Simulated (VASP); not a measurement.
## Sc: single point with PBE

Crystal: Sc.

```xyz
6
Lattice="6.4363 3.7160 1.1138 -6.4363 3.7160 1.1138 0.0000 -7.4320 1.1138" Properties=species:S:1:pos:R:3 pbc="T T T"
Sc    1.7211    2.1395    0.8906
Sc   -2.7134    0.4207    0.8906
Sc    0.9924   -2.5603    0.8906
Sc   -1.7211   -2.1395    2.4508
Sc    2.7134   -0.4207    2.4508
Sc   -0.9924    2.5603    2.4508
```

```
Program             : VASP 6.6.1
Task                : single point
Functional          : PBE
Potentials or basis : VASP PAW PBE potentials, release 64 (Sc_sv)
Cutoff              : 520 eV
k mesh              : 6 × 6 × 6
Occupations         : gaussian, width 0.1 eV
Spin                : no spin polarisation
```

```json
{
  "Pressure": "0.2 GPa",
  "Largest force": "0.029 eV/Å",
  "Band gap on the k mesh": "zero (bands 33 and 34 overlap by 0.56 eV)"
}
```

Forces on the atoms (eV/Å):
```
Sc   0.015 -0.003 -0.025
Sc  -0.005  0.014 -0.025
Sc  -0.010 -0.011 -0.025
Sc  -0.015  0.003  0.025
Sc   0.005 -0.014  0.025
Sc   0.010  0.011  0.025
```

Stress tensor (GPa, compression positive):
```
0.27 0.00 0.00
0.00 0.27 0.00
0.00 0.00 0.04
```

Levels at points of the mesh, in eV from the Fermi level:
```
           k point  band 29  band 30  band 31  band 32  band 33  band 34  band 35  band 36  band 37  band 38
(0.00, 0.00, 0.00)    -1.75    -1.75    -0.95     0.11     0.11     0.35     0.47     0.72     0.82     0.83
(0.50, 0.00, 0.00)    -1.03    -0.69    -0.59    -0.53    -0.10    -0.04     0.03     0.14     0.21     0.42
(0.50, 0.50, 0.00)    -1.33    -0.97    -0.55    -0.06     0.35     0.36     0.66     0.80     0.84     1.06
(0.50, 0.50, 0.50)    -1.09    -0.61    -0.61    -0.60    -0.42     0.07     0.29     0.29     0.35     0.35
```

It took 6.3 min on 1 thread of Intel(R) Xeon(R) 6975P-C (Granite Rapids) (shared host), peak memory 0.51 GiB.
